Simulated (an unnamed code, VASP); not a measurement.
# Two plane-wave programs on HF

```
CELL_PARAMETERS angstrom
5.50020 0.00000 0.00000
-2.75010 4.76331 0.00000
0.00000 0.00000 22.71789
ATOMIC_POSITIONS crystal
F 0.45362 0.84813 0.67107
H 0.43351 0.69424 0.64839
```

Alike in both runs: task single point; functional PBE; dispersion D3(BJ); k mesh 4 × 4 × 1; occupations gaussian, width 0.1 eV; no spin polarisation.

|  | VASP | unnamed code |
| --- | --- | --- |
| version | VASP 6.6.1 | unnamed code |
| potentials or method | VASP PAW PBE potentials, release 64 (F_h, H_h) | scalar-relativistic, plane waves, PAW |
| plane-wave cutoff (eV) | 1010 | 420 |
| valence electrons in the cell | 8 | 8 |

```csv
,VASP,unnamed code,unnamed code less VASP
gap on the k mesh at the Fermi level (eV),7.74,7.74,-0.003
rms of the force components (eV/Å),0.516,0.505,-0.0110
```

Atom by atom the forces differ by 0.011 eV/Å (rms over components).

Run times:

- unnamed code: 1.3 s of wall time on 4 threads of an Arm Neoverse V2, started by `dft run input.yaml --threads 4 --pin off --max-ram 10240MiB --backend cpu --events-out ev --progress --plain --runs-dir out`.

Each run was timed once on a shared host, so it is rough. A run may also have computed things that aren't shown. The unnamed code was a development build. These times show the scale of the cost.
